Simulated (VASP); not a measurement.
Mn:

```xyz
2
Lattice="2.4836 0.0000 0.0000 -1.2418 2.1509 0.0000 0.0000 0.0000 4.0262" Properties=species:S:1:pos:R:3 pbc="T T T"
Mn    1.2418    0.7170    3.0196
Mn    0.0000    1.4339    1.0065
```

This isn't the form of Mn at room conditions, which is a 58-atom cubic cell.

```yaml
Program: VASP 6.6.1
Task: relaxation of cell and atoms
Functional: PBEsol
Potentials_or_basis: VASP PAW PBE potentials, release 64 (Mn_pv)
Cutoff: 500 eV
k_mesh: 9 × 9 × 4
Occupations: gaussian, width 0.1 eV
Spin: no spin polarisation
```

At the start: pressure -11.7 GPa; volume 10.75 Å³/atom.

Where does the relaxation end?

Over 3 steps the energy falls by 16.1 meV/atom and the volume is 10.34 Å³/atom (-3.9 %); space group P6_3/mmc (No. 194, to 0.1 Å) before and after.

The path:
| step | energy change (eV) | largest force (eV/Å) | pressure (GPa) | volume (Å³) |
| --- | --- | --- | --- | --- |
| 1 | 0.0000 | 0.0000 | -11.65 | 21.51 |
| 2 | 0.0871 | 0.0000 | 27.50 | 19.16 |
| 3 | -0.0323 | 0.0000 | -0.30 | 20.67 |

Final structure:
```
CELL_PARAMETERS angstrom
2.45142 0.00000 0.00000
-1.22571 2.12299 0.00000
0.00000 0.00000 3.97191
ATOMIC_POSITIONS crystal
Mn 0.66667 0.33333 0.75000
Mn 0.33333 0.66667 0.25000
```

Caveat: the k points lie up to 0.40 Å⁻¹ apart in the final cell, too coarse for converged energies and pressures of a metal; the PAW data sets were made with another functional, which shifts forces and pressure a little; the run has no spin polarisation.

The PBEsol cell relaxation behind this (2 atoms in its input) took 28 s of wall time on one MPI rank of Intel Xeon Platinum 8488C (Sapphire Rapids). The command was `mpirun -np 1 vasp_std > vasp.out`. The host was shared with other jobs.
